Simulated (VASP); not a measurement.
# RbBr (Pm-3m) in VASP: relaxation of cell and atoms with LDA

Aim: the relaxation of cell and atoms of RbBr with LDA.

Everything below comes from runs of VASP 6.6.1. Logs are shortened: lines on timing, memory, paths and dates and some standing lists are left out, and cuts for length are marked.

## Step 1: The cell of the first run

The structure is cubic, space group Pm-3m (No. 221). The conventional cell has a = 3.968 Å, b = 3.968 Å, c = 3.968 Å, α = 90.00°, β = 90.00°, γ = 90.00°. Rb (site symmetry m-3m) has 8 Br at 3.44 Å and 6 Rb at 3.97 Å within 4.5 Å. Within 4.5 Å of Br (site symmetry m-3m) lie 8 Rb at 3.44 Å and 6 Br at 3.97 Å.

## Step 2: Relaxation of cell and atoms, LDA, target pressure 40 GPa, at which the enthalpy is minimised

INCAR

```
SYSTEM = RbBr
  PREC = Accurate
  ENCUT = 500
  EDIFF = 1E-7
  ISMEAR = 0
  SIGMA = 0.01
  LREAL = .False.
  LASPH = .True.
  NELM = 120
  ALGO = Normal
  ISIF = 3
  LWAVE = .False.
  LCHARG = .False.
  GGA = CA
  IBRION = 2
  NSW = 80
  EDIFFG = -0.001
  PSTRESS = 400.0
  GGA_COMPAT = .False.
  NELMIN = 4
```

KPOINTS

```
regular mesh
0
Gamma
  6 6 6
  0 0 0
```

POSCAR

```
RbBr
1.0
    3.9675087258      0.0000000000      0.0000000000
    0.0000000000      3.9675087258      0.0000000000
    0.0000000000      0.0000000000      3.9675087258
Rb Br
1 1
Direct
    0.0000000000      0.0000000000      0.0000000000
    0.5000000000      0.5000000000      0.5000000000
```

Potentials or basis: VASP PAW LDA potentials, release 64 (Rb_sv, Br).

Started as:

```bash
cat potpaw_LDA.64/Rb_sv/POTCAR potpaw_LDA.64/Br/POTCAR > POTCAR
mpirun -np 1 vasp_std > vasp.out
```

OUTCAR:

```text
SYSTEM = RbBr
   PREC = Accurate
   ENCUT = 500
   EDIFF = 1E-7
   ISMEAR = 0
   LREAL = .False.
   LASPH = .True.
   NELM = 120
   ISIF = 3
   GGA = CA
   IBRION = 2
   NSW = 80
   EDIFFG = -0.001
   PSTRESS = 400.0
   NELMIN = 4

 ion  position               nearest neighbor table
   1  0.000  0.000  0.000-   2 3.44   2 3.44   2 3.44   2 3.44   2 3.44   2 3.44   2 3.44   2 3.44

   2  0.500  0.500  0.500-   1 3.44   1 3.44   1 3.44   1 3.44   1 3.44   1 3.44   1 3.44   1 3.44

  LATTYP: Found a simple cubic cell.
 ALAT       =     3.9675087258

  Lattice vectors:

 A1 = (   3.9675087258,   0.0000000000,   0.0000000000)
 A2 = (   0.0000000000,   3.9675087258,   0.0000000000)
 A3 = (   0.0000000000,   0.0000000000,   3.9675087258)

Analysis of symmetry for initial positions (statically):
=====================================================================
 Subroutine PRICEL returns:
 Original cell was already a primitive cell.

 Routine SETGRP: Setting up the symmetry group for a
 simple cubic supercell.

 Subroutine GETGRP returns: Found 48 space group operations
 (whereof 48 operations were pure point group operations)
 out of a pool of 48 trial point group operations.

The static configuration has the point symmetry O_h .

Analysis of symmetry for dynamics (positions and initial velocities):
=====================================================================
 Subroutine PRICEL returns:
 Original cell was already a primitive cell.

 Routine SETGRP: Setting up the symmetry group for a
 simple cubic supercell.

 Subroutine GETGRP returns: Found 48 space group operations
 (whereof 48 operations were pure point group operations)
 out of a pool of 48 trial point group operations.

The dynamic configuration has the point symmetry O_h .

 Subroutine INISYM returns: Found 48 space group operations
 (whereof 48 operations are pure point group operations),
 and found     1 'primitive' translations

----------------------------------------------------------------------------------------

                                     Primitive cell

  volume of cell :      62.4531

  direct lattice vectors                    reciprocal lattice vectors
     3.967508726  0.000000000  0.000000000     0.252047335  0.000000000  0.000000000
     0.000000000  3.967508726  0.000000000     0.000000000  0.252047335  0.000000000
     0.000000000  0.000000000  3.967508726     0.000000000  0.000000000  0.252047335

  length of vectors
     3.967508726  3.967508726  3.967508726     0.252047335  0.252047335  0.252047335

  position of ions in fractional coordinates (direct lattice)
     0.000000000  0.000000000  0.000000000
     0.500000000  0.500000000  0.500000000

  ion indices of the primitive-cell ions
   primitive index   ion index
                 1           1
                 2           2

----------------------------------------------------------------------------------------

 KPOINTS: regular mesh

Automatic generation of k-mesh.
 Grid dimensions read from file:
 generate k-points for:    6    6    6

 Generating k-lattice:

  Cartesian coordinates                     Fractional coordinates (reciprocal lattice)
     0.042007889  0.000000000  0.000000000     0.166666667  0.000000000  0.000000000
     0.000000000  0.042007889  0.000000000     0.000000000  0.166666667  0.000000000
     0.000000000  0.000000000  0.042007889     0.000000000  0.000000000  0.166666667

  Length of vectors
     0.042007889  0.042007889  0.042007889

  Shift w.r.t. Gamma in fractional coordinates (k-lattice)
     0.000000000  0.000000000  0.000000000

 Subroutine IBZKPT returns following result:
 ===========================================

 Found     20 irreducible k-points:

 Following reciprocal coordinates:
            Coordinates               Weight
  0.000000  0.000000  0.000000      1.000000
  0.166667  0.000000  0.000000      6.000000
  0.333333  0.000000  0.000000      6.000000
  0.500000  0.000000  0.000000      3.000000
  0.166667  0.166667  0.000000     12.000000
  0.333333  0.166667  0.000000     24.000000
[... 12 lines left out ...]
  0.500000  0.500000  0.333333      6.000000
  0.500000  0.500000  0.500000      1.000000
   k-points           NKPTS =     20   k-points in BZ     NKDIM =     20   number of bands    NBANDS=     12
   number of dos      NEDOS =    301   number of ions     NIONS =      2
   total plane-waves  NPLWV =  27000
   dimension x,y,z NGX =    30 NGY =   30 NGZ =   30
   dimension x,y,z NGXF=    60 NGYF=   60 NGZF=   60
   ions per type =               1   1
   NGX,Y,Z   is equivalent  to a cutoff of  12.57, 12.57, 12.57 a.u.
   NGXF,Y,Z  is equivalent  to a cutoff of  25.14, 25.14, 25.14 a.u.
 SYSTEM =  RbBr
   PREC   = accura    normal or accurate (medium, high low for compatibility)
   ISTART =      0    job   : 0-new  1-cont  2-samecut
   ICHARG =      2    charge: 1-file 2-atom 10-const
   ISPIN  =      1    spin polarized calculation?
   LNONCOLLINEAR =      F non collinear calculations
   LSORBIT =      F    spin-orbit coupling
   LASPH  =      T    aspherical Exc in radial PAW
   ENCUT  =  500.0 eV  36.75 Ry    6.06 a.u.   7.23  7.23  7.23*2*pi/ulx,y,z
   NELM   =    120;   NELMIN=  4; NELMDL= -5     # of ELM steps
   EDIFF  = 0.1E-06   stopping-criterion for ELM
   LREAL  =      F    real-space projection
   EDIFFG = -.1E-02   stopping-criterion for IOM
   NSW    =     80    number of steps for IOM
   IBRION =      2    ionic relax: 0-MD 1-quasi-New 2-CG
   NFREE  =      1    steps in history (QN), initial steepest desc. (CG)
   ISIF   =      3    stress and relaxation
   ISYM   =      2    0-nonsym 1-usesym 2-fastsym
   POTIM  = 0.5000    time-step for ionic-motion
   TEBEG  =    0.0;   TEEND  =   0.0 temperature during run
   PSTRESS=  400.0 pullay stress
   NELECT =      16.0000    total number of electrons
   NUPDOWN=      -1.0000    fix difference up-down
   EMIN   =  10.00;   EMAX   =-10.00  energy-range for DOS
   EFERMI =   0.00;   METHOD = LEGACY
   ISMEAR =     0;   SIGMA  =   0.01  broadening in eV -4-tet -1-fermi 0-gaus
   EFERMI_NEDOS =   21; number of points for ismear=-14 and -15
   IALGO  =     38    algorithm
   IMIX   =      4    mixing-type and parameters
     AMIX     =   0.40;   BMIX     =  1.00
     AMIX_MAG =   1.60;   BMIX_MAG =  1.00
  volume/ion in A,a.u.               =      31.23       210.73
  Fermi-wavevector in a.u.,A,eV,Ry     =   1.039753  1.964849 14.709078  1.081087
  Thomas-Fermi vector in A             =   2.174298
   LORBIT       =      0    0 simple, 1 ext, 2 COOP (PROOUT), +10 PAW based schemes
   GGA     = CA    functional components
   LHFCALC =     F    Hartree Fock is set to
   AEXX    =    0.0000 exact exchange contribution
   IVDW    =     0    specifies the selected vdW correction
   LEPSILON=     F    determine dielectric tensor
   LRPA    =     F    only Hartree local field effects (RPA)
 conjugate gradient relaxation of ions
 non-spin polarized calculation
 Gauss-broadening in eV      SIGMA  =   0.01
  energy-cutoff  :      500.00
  volume of cell :       62.45
 maximum number of plane-waves:      1622
 NGX is ok and might be reduce to    30

--------------------------------------- Ionic step        1  -------------------------------------------

 number of electron      15.9999999 magnetization

 Free energy of the ion-electron system (eV)
  ---------------------------------------------------
  ext. energy  EPLUGINS =         0.00000000
  ---------------------------------------------------
  free energy    TOTEN  =        -6.71973189 eV

  energy without entropy =       -6.71973189  energy(sigma->0) =       -6.71973189

 E-fermi :  -0.1163     XC(G=0):  -8.9034

 val. band max:       -0.2289853124   @ k =   0.5000   0.5000   0.0000
 cond. band min:       3.8975869001   @ k =   0.0000   0.0000   0.0000
 fundamental gap:      4.1265722125
 Fermi energy:        -0.1162510698

 k-point     1 :       0.0000    0.0000    0.0000
  band No.  band energies     occupation
      1     -25.0450      2.00000
      2     -13.0934      2.00000
      3      -9.0676      2.00000
      4      -9.0676      2.00000
      5      -9.0676      2.00000
      6      -0.3848      2.00000
      7      -0.3848      2.00000
      8      -0.3848      2.00000
      9       3.8976      0.00000
     10       4.9038      0.00000
     11       4.9038      0.00000
     12       9.8896      0.00000
[... 318 lines left out ...]
  enthalpy is  TOTEN    =         8.8723131504 eV   P V=       15.5920450410

--------------------------------------- Ionic step        2  -------------------------------------------

 number of electron      16.0000000 magnetization

 E-fermi :  19.9156     XC(G=0): -16.1301

 val. band max:       19.9087141318   @ k =   0.3333   0.3333   0.0000
 cond. band min:      20.1984455353   @ k =   0.3333   0.1667   0.0000
 fundamental gap:      0.2897314034
 Fermi energy:        19.9155548353

 k-point     1 :       0.0000    0.0000    0.0000
  band No.  band energies     occupation
      1     -17.7858      2.00000
      2       4.2441      2.00000
      3       4.5017      2.00000
      4       4.5017      2.00000
      5       4.5017      2.00000
      6      14.0252      2.00000
      7      14.0252      2.00000
      8      23.6737      0.00000
      9      23.6737      0.00000
     10      23.6737      0.00000
     11      30.8228      0.00000
     12      30.8228      0.00000
[... 350 lines left out ...]
  FREE ENERGIE OF THE ION-ELECTRON SYSTEM (eV)
  ---------------------------------------------------
  free  energy   TOTEN  =        -5.8716900221 eV

  energy  without entropy=       -5.8716900221  energy(sigma->0) =       -5.87169002

  enthalpy is  TOTEN    =         5.0162499818 eV   P V=       10.8879400039

[... ionic steps 4 to 17 ...]

--------------------------------------- Ionic step       18  -------------------------------------------

 number of electron      15.9999999 magnetization

------------------------ aborting loop because EDIFF is reached ----------------------------------------

  FORCE on cell =-STRESS in cart. coord.  units (eV):
  Direction    XX          YY          ZZ          XY          YZ          ZX
  --------------------------------------------------------------------------------------
  -------------------------------------------------------------------------------------
  Total        9.4992260      9.4992260      9.4992260      0.0000000     -0.0000000      0.0000000
  in kB      402.4351644    402.4351644    402.4351644      0.0000000     -0.0000000      0.0000000
  external PRESSURE =       2.4351644 kB  Pullay stress =     400.0000000 kB
[... 61 lines left out ...]
  enthalpy is  TOTEN    =         4.6276709767 eV   P V=        9.4546987739

--------------------------------------- Ionic step       20  -------------------------------------------

 number of electron      15.9999999 magnetization

 Free energy of the ion-electron system (eV)
  ---------------------------------------------------
  ext. energy  EPLUGINS =         0.00000000
  ---------------------------------------------------
  free energy    TOTEN  =        -4.82632710 eV

  energy without entropy =       -4.82632710  energy(sigma->0) =       -4.82632710

 E-fermi :   3.9966     XC(G=0): -11.2113

 val. band max:        3.9375501387   @ k =   0.0000   0.0000   0.0000
 cond. band min:       7.2968735456   @ k =   0.0000   0.0000   0.0000
 fundamental gap:      3.3593234069
 Fermi energy:         3.9965626599

 k-point     1 :       0.0000    0.0000    0.0000
  band No.  band energies     occupation
      1     -21.4481      2.00000
      2     -10.4488      2.00000
      3      -5.1376      2.00000
      4      -5.1376      2.00000
      5      -5.1376      2.00000
      6       3.9376      2.00000
      7       3.9376      2.00000
      8       3.9376      2.00000
      9       7.2969      0.00000
     10       7.2969      0.00000
     11      11.3812      0.00000
     12      14.9525      0.00000
[... 312 lines left out ...]
  FREE ENERGIE OF THE ION-ELECTRON SYSTEM (eV)
  ---------------------------------------------------
  free  energy   TOTEN  =        -4.8263271042 eV

  energy  without entropy=       -4.8263271042  energy(sigma->0) =       -4.82632710

  enthalpy is  TOTEN    =         4.6276709906 eV   P V=        9.4539980948

 reached required accuracy - stopping structural energy minimisation
```

Wall time 85 s (1 thread of AMD EPYC 7R13 (Zen 3), shared host); peak memory 0.14 GiB.

Results:

```yaml
Free_energy: -4.8263 eV
Relaxed_volume: 18.93 Å³/atom
Relaxed_cell: a = 3.358 Å, b = 3.358 Å, c = 3.358 Å, α = 90.00°, β = 90.00°, γ = 90.00°
Space_group_after_relaxing_to_0.1_Å: Pm-3m (No. 221)
Energy_change_on_relaxing_the_run_minimises_the_enthalpy: +946.7 meV/atom
Ionic_steps: 20
Pressure_after_relaxing: 40.0 GPa
Band_gap_on_the_k_mesh: 3.36 eV
```

Step by step:
| step | energy change (eV) | largest force (eV/Å) | pressure (GPa) | volume (Å³) |
| --- | --- | --- | --- | --- |
| 1 | 0.0000 | 0.0000 | 0.07 | 62.45 |
| 2 | 34.8330 | 0.0000 | 828.77 | 15.22 |
| 3 | 0.8480 | 0.0000 | 20.41 | 43.61 |
| 4 | 1.2227 | 0.0000 | 27.50 | 41.09 |
| 5 | 1.9573 | 0.0000 | 41.19 | 37.62 |
| 6 | 1.8526 | 0.0000 | 39.21 | 38.03 |
| 7 | 1.8539 | 0.0000 | 39.27 | 38.03 |
| 8 | 1.8579 | 0.0000 | 39.35 | 38.01 |
| 9 | 1.8579 | 0.0000 | 39.35 | 38.01 |
| 10 | 1.8580 | 0.0000 | 39.35 | 38.01 |
| 11 | 1.8582 | 0.0000 | 39.35 | 38.01 |
| 12 | 1.8586 | 0.0000 | 39.36 | 38.01 |
| 13 | 1.8593 | 0.0000 | 39.37 | 38.00 |
| 14 | 1.8608 | 0.0000 | 39.40 | 38.00 |
| 15 | 1.8638 | 0.0000 | 39.46 | 37.99 |
| 16 | 1.8697 | 0.0000 | 39.57 | 37.96 |
| 17 | 1.8817 | 0.0000 | 39.79 | 37.91 |
| 18 | 1.9057 | 0.0000 | 40.24 | 37.82 |
| 19 | 1.8927 | 0.0000 | 39.99 | 37.87 |
| 20 | 1.8934 | 0.0000 | 40.01 | 37.87 |

Final structure:
```yaml
crystal:
  lattice:
    - [3.35806, 0.00000, 0.00000]
    - [0.00000, 3.35806, 0.00000]
    - [0.00000, 0.00000, 3.35806]
  atoms:
    - { symbol: Rb, position: [0.00000, 0.00000, 0.00000] }
    - { symbol: Br, position: [0.50000, 0.50000, 0.50000] }
```

Levels at points of the mesh, in eV from the valence-band top:
| k point | band 4 | band 5 | band 6 | band 7 | band 8 | band 9 | band 10 | band 11 | band 12 |
| --- | --- | --- | --- | --- | --- | --- | --- | --- | --- |
| (0.00, 0.00, 0.00) | -9.08 | -9.08 | 0.00 | 0.00 | 0.00 | 3.36 | 3.36 | 7.44 | 11.01 |
| (0.50, 0.00, 0.00) | -8.63 | -8.63 | -4.13 | -1.06 | -1.06 | 5.66 | 7.74 | 10.63 | 11.03 |
| (0.50, 0.50, 0.00) | -10.91 | -8.41 | -1.54 | -1.54 | -0.18 | 4.56 | 6.22 | 7.40 | 7.40 |
| (0.50, 0.50, 0.50) | -10.08 | -10.08 | -4.10 | -4.10 | -4.10 | 10.85 | 10.85 | 10.85 | 13.04 |

Caveat: the cell is relaxed towards a set pressure, so the run minimises the enthalpy, not the energy; the volume moved by over 15 % at a fixed basis, so the end points are rough. A k mesh can miss the band edges.
